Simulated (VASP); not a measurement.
Set up this calculation in VASP 6.6.1, as the native input.

```yaml
Task: single point
Functional: LDA
Potentials_or_basis: VASP PAW LDA potentials, release 64 (Al)
Cutoff: 400 eV
k_mesh: 9 × 9 × 1
Occupations: methfessel-paxton, width 0.1 eV
Spin: no spin polarisation
Dipole_correction: yes
Further_INCAR_settings: ALGO = Normal; EDIFF = 1e-06; NBANDS = 24; NELMDL = -8
```

The structure of Al lies in POSCAR:

```
Al
1.0
    4.8889137414      0.0000000000      0.0000000000
   -2.4444568707      4.2339234969      0.0000000000
    0.0000000000      0.0000000000     21.2998222893
Al
9
Direct
   -0.0000003333     -0.0000003333      0.3286412396
    0.3333333333      0.6666670000      0.3286412396
    0.6666670000      0.3333333333      0.3286412396
    0.3333333333      0.9995851862      0.4367931678
    0.6670814804      0.6670814804      0.4367931678
   -0.0004148138      0.3333333333      0.4367931678
    0.6666666667      1.0000000000      0.5452094641
    0.0000000000      0.6666666667      0.5452094641
    0.3333333333      0.3333333333      0.5449454742
```

One way to write it, as run:

INCAR

```
ALGO     = Normal         # electronic algorithm
DIPOL    = 0.5 0.5 0.437
EDIFF    = 1E-6           # SCF threshold, eV
ENCUT    = 400            # plane-wave cutoff, eV
GGA_COMPAT= False        
IDIPOL   = 3            
ISIF     = 2              # what is computed and relaxed
ISMEAR   = 1              # smearing method
LASPH    = True           # aspherical terms in the spheres
LCHARG   = False          # write CHGCAR
LDIPOL   = True         
LREAL    = False          # projectors in reciprocal space
LWAVE    = False          # write WAVECAR
NBANDS   = 24             # bands
NELM     = 120            # most SCF steps
NELMDL   = -8           
PREC     = Accurate       # precision mode
SIGMA    = 0.1            # smearing width, eV
```

KPOINTS

```
k-points
0
Gamma
  9 9 1
```

Potentials or basis: VASP PAW LDA potentials, release 64 (Al).

Command:

```sh
$ cat potpaw_LDA.64/Al/POTCAR > POTCAR
$ mpirun -np 1 vasp_std > vasp.out
```

Results of the run:

```
Largest force : 0.030 eV/Å
```

Run time: 92 s on 1 thread of Intel(R) Xeon(R) 6975P-C (Granite Rapids) (shared host), peak memory 0.29 GiB.
